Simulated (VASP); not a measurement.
# Si16C16F (a cell with a defect) in VASP: further runs

Runs on Si16C16F (a cell with a defect). Level: PBE. Tasks: single point.

Program: VASP 6.6.1. These are calculated values, not measurements. Logs are shortened: lines on timing, memory, paths and dates and some standing lists are left out, and cuts for length are marked.

## 1. The cell of the first run

The cell holds a defect, 33 atoms: a = 7.586 Å, b = 7.586 Å, c = 7.586 Å, α = 109.47°, β = 109.47°, γ = 109.47°.

## 2. Single point, PBE

The input, INCAR:

```
PREC     = Accurate       # precision mode
ENCUT    = 520            # plane-wave cutoff, eV
EDIFF    = 1E-6           # SCF threshold, eV
ISMEAR   = -1             # smearing method
SIGMA    = 0.01           # smearing width, eV
LREAL    = Auto         
LASPH    = T              # aspherical terms in the spheres
NELM     = 120            # most SCF steps
ALGO     = Normal         # electronic algorithm
ISIF     = 2              # what is computed and relaxed
LWAVE    = F              # write WAVECAR
LCHARG   = T              # write CHGCAR
GGA      = PE             # functional
LELF     = T              # ELF
LVHAR    = T            
NBANDS   = 90             # bands
NELECT   = 136.0        
GGA_COMPAT= F
```

The input, KPOINTS:

```
Automatic mesh
0
Gamma
  1 1 1
```

The input, POSCAR:

```
Si16C16F
1.0
   -4.3797050000      4.3797050000     -4.3797050000
    4.3797050000      4.3797050000      4.3797050000
    4.3797050000     -4.3797050000     -4.3797050000
Si C F
16 16 1
Direct
    0.0000560759     -0.0027117153      0.7477069841
    0.0000673647      0.2497811311      0.5015730573
    0.0000568665      0.5012273342      0.2500969405
    0.0000676159      0.7473520340     -0.0024137837
    0.2525789247     -0.0001359591      0.5026084376
    0.2515224088      0.2497685021      0.2501129558
    0.2525859380      0.5023013408      0.0002156331
    0.2499652434      0.7522015294      0.7525161842
    0.4976643508     -0.0027351506      0.2501201416
    0.4976276530      0.2497205796     -0.0024072117
    0.5024624812      0.4996679043      0.7525156529
    0.5024991444      0.7521603433      0.5000102016
    0.7486081331     -0.0016862253     -0.0013433991
    0.7475327618      0.2497719375      0.7476894883
    0.7501613967      0.5022882690      0.5026155733
    0.7475524284      0.7473405961      0.2500843199
    0.0000538996     -0.0114274921     -0.0110808194
    0.0000487234      0.2497997780      0.7527911569
    0.0000576491      0.5109733903      0.5113126243
    0.0000784697      0.7524321956      0.2500890237
    0.2500194755     -0.0002377306      0.7500910199
    0.2612566545      0.2497759433      0.5113152147
    0.2612743949      0.5109618679      0.2501017812
    0.2501106348      0.7498128282      0.0001185716
    0.5000658186     -0.0002554195      0.5001085792
    0.5027345644      0.2497659911      0.2501249599
    0.5000494173      0.4997382540      0.0001033868
    0.4974076183      0.7471097102      0.7474559108
    0.7388625980     -0.0114287389      0.2500840588
    0.7388729042      0.2497992541     -0.0110707831
    0.7500191616      0.4997739846      0.7500817227
    0.7500933551      0.7497877436      0.5001110895
    0.0000811981      0.2498051682      0.2501254078
```

Potentials or basis: VASP PAW PBE potentials, release 64 (Si, C, F).

Command:

```
$ cat potpaw_PBE.64/Si/POTCAR potpaw_PBE.64/C/POTCAR potpaw_PBE.64/F/POTCAR > POTCAR
$ mpirun -np 1 vasp_gam > vasp.out
```

OUTCAR:

```text
PREC = Accurate
   ENCUT = 520
   EDIFF = 1E-6
   ISMEAR = -1
   LREAL = Auto
   LASPH = T
   NELM = 120
   ISIF = 2
   GGA = PE
   NELECT = 136.0

 ion  position               nearest neighbor table
   1  0.000  0.997  0.748-  17 1.85  21 1.88  32 1.88  18 1.90   8 3.07  15 3.07  12 3.08  10 3.08
                             5 3.08  16 3.08   2 3.09   4 3.10  13 3.11   6 3.11  14 3.13   7 3.13
   2  0.000  0.250  0.502-  18 1.91  33 1.91  22 1.96  19 1.96  29 1.96   1 3.09   7 3.09  14 3.09
                            11 3.11   9 3.11  15 3.11   8 3.11   5 3.11  16 3.11   6 3.11  13 3.11
   3  0.000  0.501  0.250-  20 1.91  33 1.91  30 1.96  19 1.96  23 1.96  16 3.09   4 3.09   5 3.09
                            14 3.11   7 3.11  15 3.11   8 3.11  10 3.11  12 3.11  13 3.11   2 3.12
   4  0.000  0.747  0.998-  17 1.85  31 1.88  24 1.88  20 1.90   8 3.07  15 3.07   7 3.08  14 3.08
                             9 3.08  11 3.08   3 3.09   1 3.10   6 3.11  13 3.11  16 3.13   5 3.13
   5  0.253  1.000  0.503-  22 1.85  25 1.88  21 1.88  20 1.90  14 3.07  10 3.07   8 3.08   9 3.08
                             1 3.08  12 3.08   3 3.09  11 3.10   6 3.11   2 3.11   4 3.13  16 3.13
   6  0.252  0.250  0.250-  26 1.91  33 1.91  23 1.96  17 1.96  22 1.96  10 3.09  15 3.09   9 3.09
                            12 3.11   5 3.11  11 3.11   1 3.11   4 3.11   7 3.11  13 3.11   2 3.11
   7  0.253  0.502  0.000-  23 1.85  27 1.88  24 1.88  18 1.90   9 3.07  16 3.07   4 3.08  11 3.08
                             8 3.08  10 3.08   2 3.09  12 3.10   3 3.11   6 3.11   1 3.13  14 3.13
   8  0.250  0.752  0.753-  19 1.85  24 1.88  21 1.88  28 1.90   4 3.07   1 3.07  10 3.08   5 3.08
                             7 3.08   9 3.08  13 3.09  15 3.10   3 3.11   2 3.11  11 3.13  12 3.13
   9  0.498  0.997  0.250-  29 1.85  24 1.88  25 1.88  26 1.90   7 3.07  12 3.07  14 3.08   5 3.08
[... 18 lines left out ...]
  20  0.000  0.752  0.250-   4 1.90   5 1.90  16 1.90   3 1.91
  21  0.250  1.000  0.750-   1 1.88   8 1.88  10 1.88   5 1.88
  22  0.261  0.250  0.511-  11 1.85   5 1.85   2 1.96   6 1.96
[... 9 lines left out ...]
  32  0.750  0.750  0.500-  12 1.88   1 1.88  15 1.88  16 1.88
  33  0.000  0.250  0.250-   3 1.91   6 1.91   2 1.91  13 1.91

  LATTYP: Found a body centered cubic cell.
 ALAT       =     8.7594100000

  Lattice vectors:

 A1 = (  -4.3797050000,   4.3797050000,  -4.3797050000)
 A2 = (   4.3797050000,   4.3797050000,   4.3797050000)
 A3 = (   4.3797050000,  -4.3797050000,  -4.3797050000)

Analysis of symmetry for initial positions (statically):
=====================================================================
 Subroutine PRICEL returns:
 Original cell was already a primitive cell.

 Routine SETGRP: Setting up the symmetry group for a
 body centered cubic supercell.

 Subroutine GETGRP returns: Found  1 space group operations
 (whereof  1 operations were pure point group operations)
 out of a pool of 48 trial point group operations.

The static configuration has the point symmetry C_1 .

Analysis of symmetry for dynamics (positions and initial velocities):
=====================================================================
 Subroutine PRICEL returns:
 Original cell was already a primitive cell.

 Routine SETGRP: Setting up the symmetry group for a
 body centered cubic supercell.

 Subroutine GETGRP returns: Found  1 space group operations
 (whereof  1 operations were pure point group operations)
 out of a pool of 48 trial point group operations.

The dynamic configuration has the point symmetry C_1 .

 Subroutine INISYM returns: Found  1 space group operations
 (whereof  1 operations are pure point group operations),
 and found     1 'primitive' translations

----------------------------------------------------------------------------------------

                                     Primitive cell

  volume of cell :     336.0428

  direct lattice vectors                    reciprocal lattice vectors
    -4.379705000  4.379705000 -4.379705000     0.000000000  0.114162940 -0.114162940
     4.379705000  4.379705000  4.379705000     0.114162940  0.114162940  0.000000000
     4.379705000 -4.379705000 -4.379705000     0.114162940  0.000000000 -0.114162940

  length of vectors
     7.585871582  7.585871582  7.585871582     0.161450778  0.161450778  0.161450778

  position of ions in fractional coordinates (direct lattice)
     0.000056076  0.997288285  0.747706984
     0.000067365  0.249781131  0.501573057
     0.000056867  0.501227334  0.250096941
     0.000067616  0.747352034  0.997586216
     0.252578925  0.999864041  0.502608438
     0.251522409  0.249768502  0.250112956
[... 25 lines left out ...]
     0.750093355  0.749787744  0.500111090
     0.000081198  0.249805168  0.250125408

  ion indices of the primitive-cell ions
   primitive index   ion index
                 1           1
                 2           2
                 3           3
                 4           4
                 5           5
                 6           6
[... 25 lines left out ...]
                32          32
                33          33

----------------------------------------------------------------------------------------

 KPOINTS: Automatic mesh

Automatic generation of k-mesh.
 Grid dimensions read from file:
 generate k-points for:    1    1    1

 Generating k-lattice:

  Cartesian coordinates                     Fractional coordinates (reciprocal lattice)
     0.000000000  0.114162940 -0.114162940     1.000000000  0.000000000  0.000000000
     0.114162940  0.114162940  0.000000000     0.000000000  1.000000000  0.000000000
     0.114162940  0.000000000 -0.114162940     0.000000000  0.000000000  1.000000000

  Length of vectors
     0.161450778  0.161450778  0.161450778

  Shift w.r.t. Gamma in fractional coordinates (k-lattice)
     0.000000000  0.000000000  0.000000000

 Subroutine IBZKPT returns following result:
 ===========================================

 Found      1 irreducible k-points:

 Following reciprocal coordinates:
            Coordinates               Weight
  0.000000  0.000000  0.000000      1.000000
   k-points           NKPTS =      1   k-points in BZ     NKDIM =      1   number of bands    NBANDS=     90
   number of dos      NEDOS =    301   number of ions     NIONS =     33
   total plane-waves  NPLWV = 175616
   dimension x,y,z NGX =    56 NGY =   56 NGZ =   56
   dimension x,y,z NGXF=   112 NGYF=  112 NGZF=  112
   ions per type =              16  16   1
   NGX,Y,Z   is equivalent  to a cutoff of  12.27, 12.27, 12.27 a.u.
   NGXF,Y,Z  is equivalent  to a cutoff of  24.55, 24.55, 24.55 a.u.
 SYSTEM =  unknown system
   PREC   = accura    normal or accurate (medium, high low for compatibility)
   ISTART =      0    job   : 0-new  1-cont  2-samecut
   ICHARG =      2    charge: 1-file 2-atom 10-const
   ISPIN  =      1    spin polarized calculation?
   LNONCOLLINEAR =      F non collinear calculations
   LSORBIT =      F    spin-orbit coupling
   LASPH  =      T    aspherical Exc in radial PAW
   ENCUT  =  520.0 eV  38.22 Ry    6.18 a.u.  14.10 14.10 14.10*2*pi/ulx,y,z
   NELM   =    120;   NELMIN=  2; NELMDL= -5     # of ELM steps
   EDIFF  = 0.1E-05   stopping-criterion for ELM
   LREAL  =      T    real-space projection
   EDIFFG = 0.1E-04   stopping-criterion for IOM
   NSW    =      0    number of steps for IOM
   IBRION =     -1    ionic relax: 0-MD 1-quasi-New 2-CG
   NFREE  =      0    steps in history (QN), initial steepest desc. (CG)
   ISIF   =      2    stress and relaxation
   ISYM   =      2    0-nonsym 1-usesym 2-fastsym
   POTIM  = 0.5000    time-step for ionic-motion
   TEBEG  =    0.0;   TEEND  =   0.0 temperature during run
   PSTRESS=    0.0 pullay stress
   NELECT =     136.0000    total number of electrons
   NUPDOWN=      -1.0000    fix difference up-down
   EMIN   =  10.00;   EMAX   =-10.00  energy-range for DOS
   EFERMI =   0.00;   METHOD = LEGACY
   ISMEAR =    -1;   SIGMA  =   0.01  broadening in eV -4-tet -1-fermi 0-gaus
   EFERMI_NEDOS =   21; number of points for ismear=-14 and -15
   IALGO  =     38    algorithm
   IMIX   =      4    mixing-type and parameters
     AMIX     =   0.40;   BMIX     =  1.00
     AMIX_MAG =   1.60;   BMIX_MAG =  1.00
  volume/ion in A,a.u.               =      10.18        68.72
  Fermi-wavevector in a.u.,A,eV,Ry     =   1.210941  2.288346 19.951282  1.466378
  Thomas-Fermi vector in A             =   2.346472
   LORBIT       =      0    0 simple, 1 ext, 2 COOP (PROOUT), +10 PAW based schemes
   GGA     = PE    functional components
   LHFCALC =     F    Hartree Fock is set to
   AEXX    =    0.0000 exact exchange contribution
   IVDW    =     0    specifies the selected vdW correction
   LEPSILON=     F    determine dielectric tensor
   LRPA    =     F    only Hartree local field effects (RPA)
 non-spin polarized calculation
  energy-cutoff  :      520.00
  volume of cell :      336.04
 maximum number of plane-waves:      4475
   NGX = 29   NGY = 29   NGZ = 29

 number of electron     135.9999988 magnetization

 Free energy of the ion-electron system (eV)
  ---------------------------------------------------
  ext. energy  EPLUGINS =         0.00000000
  ---------------------------------------------------
  free energy    TOTEN  =      -228.46396700 eV

  energy without entropy =     -228.46396700  energy(sigma->0) =     -228.46396700

 E-fermi :   8.5522     XC(G=0): -11.4063

 val. band max:        8.2969978378   @ k =   0.0000   0.0000   0.0000
 cond. band min:       9.4722754868   @ k =   0.0000   0.0000   0.0000
 fundamental gap:      1.1752776490
 Fermi energy:         8.5522018883

 k-point     1 :       0.0000    0.0000    0.0000
  band No.  band energies     occupation
      1     -18.3382      2.00000
      2      -7.0418      2.00000
      3      -4.5028      2.00000
      4      -4.5025      2.00000
      5      -4.5025      2.00000
      6      -4.2902      2.00000
[... 72 lines left out ...]
     79      13.5695      0.00000
     80      13.5699      0.00000
 [bands above 80 left out]

------------------------ aborting loop because EDIFF is reached ----------------------------------------

  FORCE on cell =-STRESS in cart. coord.  units (eV):
  Direction    XX          YY          ZZ          XY          YZ          ZX
  --------------------------------------------------------------------------------------
  -------------------------------------------------------------------------------------
  Total       27.4522347     27.4535641     27.4496046     -0.0089510     -0.0077175     -0.0056170
  in kB      130.8861570    130.8924955    130.8736172     -0.0426764     -0.0367952     -0.0267806
  external PRESSURE =     130.8840899 kB  Pullay stress =       0.0000000 kB

 VOLUME and BASIS-vectors are now :
 -----------------------------------------------------------------------------
  energy-cutoff  :      520.00
  volume of cell :      336.04
      direct lattice vectors                 reciprocal lattice vectors
    -4.379705000  4.379705000 -4.379705000     0.000000000  0.114162940 -0.114162940
     4.379705000  4.379705000  4.379705000     0.114162940  0.114162940  0.000000000
     4.379705000 -4.379705000 -4.379705000     0.114162940  0.000000000 -0.114162940

 POSITION                                       TOTAL-FORCE (eV/Angst)
 -----------------------------------------------------------------------------------
      7.64232      1.09334      1.09285         0.005041     -0.004437     -0.003352
      3.29041     -1.10248     -1.10307         0.017002     -0.017746     -0.014839
      3.29033      1.10013      1.09963         0.017816      0.017844      0.015301
      7.64202     -1.09566     -1.09625         0.005364      0.004302      0.004916
      5.47417      3.28405      1.07161         0.004389      0.002240      0.006086
      1.08774      1.10009     -1.10310        -0.016578      0.016924     -0.015492
[... 25 lines left out ...]
      2.18900      4.37870     -2.19168        -0.001981     -0.002344     -0.001946
      2.18919     -0.00105     -0.00176        -0.001142     -0.001697     -0.001550
 -----------------------------------------------------------------------------------
    total drift:                               -0.002748     -0.001194     -0.011145

  FREE ENERGIE OF THE ION-ELECTRON SYSTEM (eV)
  ---------------------------------------------------
  free  energy   TOTEN  =      -228.4639670026 eV

  energy  without entropy=     -228.4639670026  energy(sigma->0) =     -228.46396700
```

Wall time 89 s (1 thread of Intel Xeon (Emerald Rapids), shared host); peak memory 0.4 GiB.

Results:

| Property | Result |
| --- | --- |
| Free energy | -228.4640 eV |
| Largest force | 0.029 eV/Å |

Forces in eV/Å, atoms in the order of the input:
```
Si   0.005 -0.004 -0.003
Si   0.017 -0.018 -0.015
Si   0.018  0.018  0.015
Si   0.005  0.004  0.005
Si   0.004  0.002  0.006
Si  -0.017  0.017 -0.015
Si   0.003 -0.005 -0.003
Si  -0.007 -0.004  0.003
Si  -0.003  0.006 -0.004
Si   0.000  0.007 -0.003
Si  -0.001 -0.004  0.005
Si  -0.001 -0.006  0.006
Si  -0.016 -0.015  0.018
Si   0.005 -0.003 -0.005
Si  -0.005  0.003 -0.003
Si   0.005  0.006  0.004
C   -0.002  0.003  0.002
C   -0.003  0.003  0.002
C   -0.001  0.002  0.001
C    0.003  0.002  0.003
C   -0.003  0.000 -0.004
C   -0.002  0.003 -0.002
C    0.004 -0.001  0.002
C   -0.002 -0.007 -0.001
C   -0.001 -0.002 -0.003
C    0.001  0.001  0.003
C   -0.002 -0.002 -0.003
C    0.001  0.002  0.004
C    0.001 -0.003 -0.001
C   -0.002  0.000 -0.002
C   -0.003 -0.001 -0.007
C   -0.002 -0.002 -0.002
F   -0.001 -0.002 -0.002
```

Levels at points of the mesh, in eV from the Fermi level:
| k point | band 64 | band 65 | band 66 | band 67 | band 68 | band 69 | band 70 | band 71 | band 72 | band 73 |
| --- | --- | --- | --- | --- | --- | --- | --- | --- | --- | --- |
| (0.00, 0.00, 0.00) | -1.12 | -1.12 | -0.26 | -0.26 | -0.26 | 0.92 | 0.92 | 2.02 | 3.67 | 3.67 |

Caveat: the k points lie up to 1.01 Å⁻¹ apart, too coarse for converged energies, forces and pressures; the cell carries a net charge on a neutralising background, which shifts energy and pressure; the cell is charged against a uniform background, so pressure and absolute levels hang on convention.

(Part 1 of 3 ends here.)
